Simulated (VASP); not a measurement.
Write the native input for VASP 6.6.1 that does the following.

| Item | Value |
| --- | --- |
| Task | single point |
| Functional | PBE |
| Potentials or basis | VASP PAW PBE potentials, release 64 (Au, I) |
| Cutoff | 520 eV |
| k mesh | 6 × 6 × 6 |
| Occupations | gaussian, width 0.05 eV |
| Spin | no spin polarisation |
| Dipole correction | no |
| Further INCAR settings | ALGO = Normal; EDIFF = 1e-06; NBANDS = 24 |

The structure of AuI3 lies in POSCAR:

```
AuI3
1.0
    5.5866230370      0.0000000000      0.0000000000
    0.0000000000      5.5866230370      0.0000000000
    0.0000000000      0.0000000000      5.5866230370
Au I
1 3
Direct
    0.0000000000      0.0000000000      0.0000000000
    0.5000000000      0.0000000000      0.0000000000
    0.0000000000      0.0000000000      0.5000000000
    0.0000000000      0.5000000000      0.0000000000
```

One way to write it, as run:

INCAR

```
ALGO = Normal ; EDIFF = 1E-6
ENCUT = 520 ; GGA = PE
ISIF = 2 ; ISMEAR = 0
LASPH = T ; LCHARG = T
LELF = T ; LREAL = F
LVHAR = T ; LWAVE = F
NBANDS = 24 ; NELM = 60
PREC = Accurate ; SIGMA = 0.05
```

KPOINTS

```
k-points
0
Gamma
  6 6 6
```

Potentials or basis: VASP PAW PBE potentials, release 64 (Au, I).

Command:

```bash
$ cat potpaw_PBE.64/Au/POTCAR potpaw_PBE.64/I/POTCAR > POTCAR
$ mpirun -np 1 vasp_std > vasp.out
```

It gave:

```
Pressure               : 1.7 GPa
Band gap on the k mesh : zero (bands 16 and 17 overlap by 2.44 eV)
```

Caveat: spin-orbit coupling is left out, which moves the levels of the heavy elements.

It took 38 s on 1 thread of Intel(R) Xeon(R) 6975P-C (Granite Rapids), with other jobs on the host, peak memory 0.28 GiB.
